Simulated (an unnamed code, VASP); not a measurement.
Ru: VASP beside the unnamed code

Contents of POSCAR:

```
Ru
1.0
    2.7237197275      0.0000000000      0.0000000000
   -1.3618598638      2.3588104769      0.0000000000
    0.0000000000      0.0000000000      4.3102577801
Ru
2
Direct
    0.6666666667      0.3333333333      0.7500000000
    0.3333333333      0.6666666667      0.2500000000
```

INCAR.step1

```
ALGO = Normal
EDIFF = 1E-5
ENCUT = 620
GGA = PE
GGA_COMPAT = F
ISMEAR = -1
LASPH = T
LCHARG = F
LREAL = F
LWAVE = T
NBANDS = 23
NELM = 120
PREC = Accurate
SIGMA = 0.05
```

Contents of INCAR.step2:

```
ALGO = Normal
EDIFF = 1E-6
ENCUT = 620
GGA_COMPAT = F
ISIF = 2
ISMEAR = -1
ISTART = 1
LASPH = T
LCHARG = F
LMIXTAU = T
LREAL = F
LWAVE = F
METAGGA = R2SCAN
NBANDS = 23
NELM = 120
PREC = Accurate
SIGMA = 0.05
```

File KPOINTS:

```
k-points
0
Gamma
  11 11 6
```

input.yaml

```yaml
crystal:
  lattice:
    - [2.7237197275, 0.0, 0.0]
    - [-1.3618598638, 2.3588104769, 0.0]
    - [0.0, 0.0, 4.3102577801]
  atoms:
    - { symbol: Ru, position: [0.6666666667, 0.3333333333, 0.75] }
    - { symbol: Ru, position: [0.3333333333, 0.6666666667, 0.25] }
hamiltonian:
  xc: r2scan
  pseudopotentials: { kind: paw }
kpoints:
  mp_grid: { grid: [11, 11, 6] }
scf:
  occupations: { method: fermi_dirac, width: 0.05 }
output:
  forces: true
  stress: true
  eigenvalues: true
```

Alike in both runs: task single point; functional r2SCAN; k mesh 11 × 11 × 6; occupations fermi-dirac, width 0.05 eV; no spin polarisation.

|  | VASP | unnamed code |
| --- | --- | --- |
| version | VASP 6.6.1 | unnamed code |
| potentials or method | VASP PAW PBE potentials, release 64 (Ru_sv) | unnamed-code PAW |
| plane-wave cutoff (eV) | 620 | 500 |
| valence electrons in the cell | 32 | 32 |

```csv
,VASP,unnamed code,unnamed code less VASP
gap on the k mesh at the Fermi level (eV),none,none,-
pressure (GPa),-8.1,-8.2,-0.11
"traceless stress, the component that is largest in VASP (GPa)",-0.91,-0.91,-0.003
```

VASP's potentials were made for PBE, not for r2SCAN. A gap of «none» marks a metal or a gap that the smearing closes. With one functional, cell and mesh, what is left measures potentials, basis and numerics.

Run times:

- unnamed code: 3.5 s of wall time on 1 thread of an Intel Xeon at 2.3 GHz, started by `dft run input.yaml --threads 1 --pin off --max-ram 3584MiB --backend cpu --events-out ev --progress --plain --runs-dir out`.

Each time is that of a single run on a host shared with other jobs, which can slow it. A run may also have computed things that aren't shown. The unnamed code was a development build.
